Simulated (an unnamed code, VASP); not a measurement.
# ScCu: VASP beside the unnamed code

```
Sc Cu
1.0
     3.22344    0.00000    0.00000
     0.00000    3.22344    0.00000
     0.00000    0.00000    3.25600
Sc Cu
1 1
Direct
  0.50000 0.50000 0.50000
  0.00000 0.00000 0.00000
```

Change from the starting cell: equal xx and yy strain of -1 %.

Alike in both runs: task single point; functional LDA; k mesh 11 × 11 × 11; occupations fermi-dirac, width 0.05 eV; no spin polarisation.

|  | VASP | unnamed code |
| --- | --- | --- |
| version | VASP 6.6.1 | unnamed code |
| potentials or method | VASP PAW LDA potentials, release 64 (Sc_sv, Cu), cutoff 520 eV | all-electron LAPW, scalar-relativistic |

```csv
,VASP,unnamed code,unnamed code less VASP
pressure (GPa),-5.4,-6.0,-0.65
"traceless stress, the component that is largest in VASP (GPa)",-0.25,-0.25,-0.003
```

LDA's correlation is that of Perdew and Zunger in VASP and of Perdew and Wang (1992) in the unnamed code. The unnamed code ran all-electron here, and VASP with PAW potentials.

Run times:

- unnamed code: 22 s of wall time on 1 thread of an Intel Xeon Platinum 8488C (Sapphire Rapids), started by `dft run input.yaml --threads 1 --pin off --max-ram 3072MiB --backend cpu --events-out ev --progress --plain --runs-dir out`.

Each time is that of a single run on a shared host, so it is rough. A run may also have computed things that aren't shown. The unnamed code was a development build. These times show the scale of the cost.
